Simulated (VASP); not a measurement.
# Mo (Im-3m) in VASP: notebook

Mo is run at these levels: PBE; tasks: single point.

Program: VASP 6.6.1. These are calculated values, not measurements. Logs are shortened: lines on timing, memory, paths and dates and some standing lists are left out, and cuts for length are marked.

## 1. The cell of the first run

The structure is cubic, space group Im-3m (No. 229). Conventional cell: a = 3.117 Å, b = 3.117 Å, c = 3.117 Å, α = 90.00°, β = 90.00°, γ = 90.00°. Within 3.6 Å of Mo (site symmetry m-3m) lie 14 Mo at 2.70 to 3.12 Å.

## 2. Single point, PBE (volume scaled by 0.96)

Input file INCAR:

```
ALGO = Normal
EDIFF = 1E-7
ENCUT = 520
GGA = PE
ISIF = 2
ISMEAR = -1
LASPH = True
LCHARG = False
LREAL = False
LWAVE = False
NBANDS = 13
NELM = 100
PREC = Accurate
SIGMA = 0.03
```

Input file KPOINTS:

```
k-points
0
Gamma
  16 16 16
```

Input file POSCAR:

```
Mo
1.0
   -1.5586628247      1.5586628247      1.5586628247
    1.5586628247     -1.5586628247      1.5586628247
    1.5586628247      1.5586628247     -1.5586628247
Mo
1
Direct
    0.0000000000      0.0000000000      0.0000000000
```

Potentials or basis: VASP PAW PBE potentials, release 64 (Mo_sv).

Started as:

```bash
$ cat potpaw_PBE.64/Mo_sv/POTCAR > POTCAR
$ mpirun -np 1 vasp_std > vasp.out
```

OUTCAR:

```text
EDIFF = 1E-7
   ENCUT = 520
   GGA = PE
   ISIF = 2
   ISMEAR = -1
   LASPH = True
   LREAL = False
   NELM = 100
   PREC = Accurate

 ion  position               nearest neighbor table
   1  0.000  0.000  0.000-

  LATTYP: Found a body centered cubic cell.
 ALAT       =     3.1173256494

  Lattice vectors:

 A1 = (  -1.5586628247,   1.5586628247,   1.5586628247)
 A2 = (   1.5586628247,  -1.5586628247,   1.5586628247)
 A3 = (   1.5586628247,   1.5586628247,  -1.5586628247)

Analysis of symmetry for initial positions (statically):
=====================================================================
 Subroutine PRICEL returns:
 Original cell was already a primitive cell.

 Routine SETGRP: Setting up the symmetry group for a
 body centered cubic supercell.

 Subroutine GETGRP returns: Found 48 space group operations
 (whereof 48 operations were pure point group operations)
 out of a pool of 48 trial point group operations.

The static configuration has the point symmetry O_h .

Analysis of symmetry for dynamics (positions and initial velocities):
=====================================================================
 Subroutine PRICEL returns:
 Original cell was already a primitive cell.

 Routine SETGRP: Setting up the symmetry group for a
 body centered cubic supercell.

 Subroutine GETGRP returns: Found 48 space group operations
 (whereof 48 operations were pure point group operations)
 out of a pool of 48 trial point group operations.

The dynamic configuration has the point symmetry O_h .

 Subroutine INISYM returns: Found 48 space group operations
 (whereof 48 operations are pure point group operations),
 and found     1 'primitive' translations

----------------------------------------------------------------------------------------

                                     Primitive cell

  volume of cell :      15.1466

  direct lattice vectors                    reciprocal lattice vectors
    -1.558662825  1.558662825  1.558662825     0.000000000  0.320787788  0.320787788
     1.558662825 -1.558662825  1.558662825     0.320787788  0.000000000  0.320787788
     1.558662825  1.558662825 -1.558662825     0.320787788  0.320787788  0.000000000

  length of vectors
     2.699683204  2.699683204  2.699683204     0.453662441  0.453662441  0.453662441

  position of ions in fractional coordinates (direct lattice)
     0.000000000  0.000000000  0.000000000

  ion indices of the primitive-cell ions
   primitive index   ion index
                 1           1

----------------------------------------------------------------------------------------

 KPOINTS: k-points

Automatic generation of k-mesh.
 Grid dimensions read from file:
 generate k-points for:   16   16   16

 Generating k-lattice:

  Cartesian coordinates                     Fractional coordinates (reciprocal lattice)
     0.000000000  0.020049237  0.020049237     0.062500000  0.000000000  0.000000000
     0.020049237  0.000000000  0.020049237     0.000000000  0.062500000  0.000000000
     0.020049237  0.020049237  0.000000000     0.000000000  0.000000000  0.062500000

  Length of vectors
     0.028353903  0.028353903  0.028353903

  Shift w.r.t. Gamma in fractional coordinates (k-lattice)
     0.000000000  0.000000000  0.000000000

 Subroutine IBZKPT returns following result:
 ===========================================

 Found    145 irreducible k-points:

 Following reciprocal coordinates:
            Coordinates               Weight
  0.000000  0.000000  0.000000      1.000000
  0.062500  0.000000  0.000000     12.000000
  0.125000  0.000000  0.000000     12.000000
  0.187500  0.000000  0.000000     12.000000
  0.250000  0.000000  0.000000     12.000000
  0.312500  0.000000  0.000000     12.000000
[... 16 lines left out ...]
  0.187500  0.187500  0.000000     24.000000
  0.250000  0.187500  0.000000     48.000000
 [... further k-points ...]
   k-points           NKPTS =    145   k-points in BZ     NKDIM =    145   number of bands    NBANDS=     13
   number of dos      NEDOS =    301   number of ions     NIONS =      1
   total plane-waves  NPLWV =   8000
   dimension x,y,z NGX =    20 NGY =   20 NGZ =   20
   dimension x,y,z NGXF=    40 NGYF=   40 NGZF=   40
   ions per type =               1
   NGX,Y,Z   is equivalent  to a cutoff of  12.32, 12.32, 12.32 a.u.
   NGXF,Y,Z  is equivalent  to a cutoff of  24.63, 24.63, 24.63 a.u.
 SYSTEM =  unknown system
   PREC   = accura    normal or accurate (medium, high low for compatibility)
   ISTART =      0    job   : 0-new  1-cont  2-samecut
   ICHARG =      2    charge: 1-file 2-atom 10-const
   ISPIN  =      1    spin polarized calculation?
   LNONCOLLINEAR =      F non collinear calculations
   LSORBIT =      F    spin-orbit coupling
   LASPH  =      T    aspherical Exc in radial PAW
   ENCUT  =  520.0 eV  38.22 Ry    6.18 a.u.   5.02  5.02  5.02*2*pi/ulx,y,z
   NELM   =    100;   NELMIN=  2; NELMDL= -5     # of ELM steps
   EDIFF  = 0.1E-06   stopping-criterion for ELM
   LREAL  =      F    real-space projection
   EDIFFG = 0.1E-05   stopping-criterion for IOM
   NSW    =      0    number of steps for IOM
   IBRION =     -1    ionic relax: 0-MD 1-quasi-New 2-CG
   NFREE  =      0    steps in history (QN), initial steepest desc. (CG)
   ISIF   =      2    stress and relaxation
   ISYM   =      2    0-nonsym 1-usesym 2-fastsym
   POTIM  = 0.5000    time-step for ionic-motion
   TEBEG  =    0.0;   TEEND  =   0.0 temperature during run
   PSTRESS=    0.0 pullay stress
   NELECT =      14.0000    total number of electrons
   NUPDOWN=      -1.0000    fix difference up-down
   EMIN   =  10.00;   EMAX   =-10.00  energy-range for DOS
   EFERMI =   0.00;   METHOD = LEGACY
   ISMEAR =    -1;   SIGMA  =   0.03  broadening in eV -4-tet -1-fermi 0-gaus
   EFERMI_NEDOS =   21; number of points for ismear=-14 and -15
   IALGO  =     38    algorithm
   IMIX   =      4    mixing-type and parameters
     AMIX     =   0.40;   BMIX     =  1.00
     AMIX_MAG =   1.60;   BMIX_MAG =  1.00
  volume/ion in A,a.u.               =      15.15       102.21
  Fermi-wavevector in a.u.,A,eV,Ry     =   1.594699  3.013544 34.600490  2.543064
  Thomas-Fermi vector in A             =   2.692733
   LORBIT       =      0    0 simple, 1 ext, 2 COOP (PROOUT), +10 PAW based schemes
   GGA     = PE    functional components
[... 5 lines left out ...]
 non-spin polarized calculation
  energy-cutoff  :      520.00
  volume of cell :       15.15
 maximum number of plane-waves:       420
   NGX =  9   NGY =  9   NGZ =  9

 number of electron      13.9999997 magnetization

 Free energy of the ion-electron system (eV)
  ---------------------------------------------------
  ext. energy  EPLUGINS =         0.00000000
  ---------------------------------------------------
  free energy    TOTEN  =       -10.91636301 eV

  energy without entropy =      -10.91526308  energy(sigma->0) =      -10.91581304

 E-fermi :  13.1252     XC(G=0): -13.5680

 val. band max:       13.0921478132   @ k =  -0.1875   0.1875   0.0625
 cond. band min:      13.1564999597   @ k =   0.1875   0.0000   0.0000
 fundamental gap:      0.0643521465
 Fermi energy:        13.1251565159

 k-point     1 :       0.0000    0.0000    0.0000
  band No.  band energies     occupation
      1     -48.1714      2.00000
      2     -21.3615      2.00000
      3     -21.3615      2.00000
      4     -21.3615      2.00000
      5       5.7711      2.00000
      6      11.6864      2.00000
      7      11.6864      2.00000
      8      11.6864      2.00000
      9      14.8303      0.00000
     10      14.8303      0.00000
     11      27.9852      0.00000
     12      27.9852      0.00000
     13      27.9852      0.00000

 k-point     2 :       0.0625    0.0000    0.0000
  band No.  band energies     occupation
      1     -48.1603      2.00000
      2     -21.4249      2.00000
      3     -21.3809      2.00000
      4     -21.3620      2.00000
      5       5.9506      2.00000
      6      11.5835      2.00000
      7      11.6691      2.00000
      8      11.8557      2.00000
      9      14.6767      0.00000
     10      14.8325      0.00000
     11      28.1232      0.00000
     12      28.2884      0.00000
     13      28.3548      0.00000

 k-point     3 :       0.1250    0.0000    0.0000
  band No.  band energies     occupation
      1     -48.1284      2.00000
      2     -21.6030      2.00000
      3     -21.4358      2.00000
      4     -21.3635      2.00000
      5       6.4532      2.00000
      6      11.3037      2.00000
      7      11.5907      2.00000
      8      12.3548      2.00000
      9      14.3697      0.00000
     10      14.8479      0.00000
     11      28.4333      0.00000
     12      29.1656      0.00000
     13      29.2322      0.00000
[... 305 lines left out ...]
 k-point    23 :       0.1875    0.1875    0.0000
  band No.  band energies     occupation
      1     -47.9519      2.00000
      2     -22.4201      2.00000
      3     -21.7347      2.00000
      4     -21.4754      2.00000
      5       8.6981      2.00000
      6      10.3100      2.00000
      7      10.8475      2.00000
      8      13.9972      0.00000
      9      15.5005      0.00000
     10      16.4339      0.00000
     11      27.7734      0.00000
     12      29.0277      0.00000
     13      32.2166      0.00000

 k-point    24 :       0.2500    0.1875    0.0000
  band No.  band energies     occupation
      1     -47.9062      2.00000
      2     -22.5750      2.00000
      3     -21.8640      2.00000
      4     -21.4961      2.00000
      5       8.8098      2.00000
      6      10.0712      2.00000
      7      11.2785      2.00000
      8      14.2366      0.00000
      9      15.6440      0.00000
     10      17.9501      0.00000
     11      26.6480      0.00000
     12      28.1630      0.00000
     13      31.1505      0.00000

 [... further k-points ...]
[... 5 lines left out ...]
  --------------------------------------------------------------------------------------
  -------------------------------------------------------------------------------------
  Total        1.1540452      1.1540452      1.1540452     -0.0000000     -0.0000000      0.0000000
  in kB      122.0722248    122.0722248    122.0722248     -0.0000000     -0.0000000      0.0000000
  external PRESSURE =     122.0722248 kB  Pullay stress =       0.0000000 kB

 VOLUME and BASIS-vectors are now :
 -----------------------------------------------------------------------------
  energy-cutoff  :      520.00
  volume of cell :       15.15
      direct lattice vectors                 reciprocal lattice vectors
    -1.558662825  1.558662825  1.558662825     0.000000000  0.320787788  0.320787788
     1.558662825 -1.558662825  1.558662825     0.320787788  0.000000000  0.320787788
     1.558662825  1.558662825 -1.558662825     0.320787788  0.320787788  0.000000000

 POSITION                                       TOTAL-FORCE (eV/Angst)
 -----------------------------------------------------------------------------------
      0.00000      0.00000      0.00000        -0.000000      0.000000      0.000000
 -----------------------------------------------------------------------------------
    total drift:                                0.000000     -0.000000      0.000000

  FREE ENERGIE OF THE ION-ELECTRON SYSTEM (eV)
  ---------------------------------------------------
  free  energy   TOTEN  =       -10.9163630076 eV

  energy  without entropy=      -10.9152630808  energy(sigma->0) =      -10.91581304
```

It took 15 s on 1 thread of Intel Xeon Platinum 8488C (Sapphire Rapids), shared host; peak memory 0.14 GiB.

Results:

```
Free energy            : -10.9164 eV
Pressure               : 12.2 GPa
Band gap on the k mesh : zero (band 7 reaches 17.28 eV, above the bottom of band 8 at 11.69 eV)
```

[end of part 1 of 2]
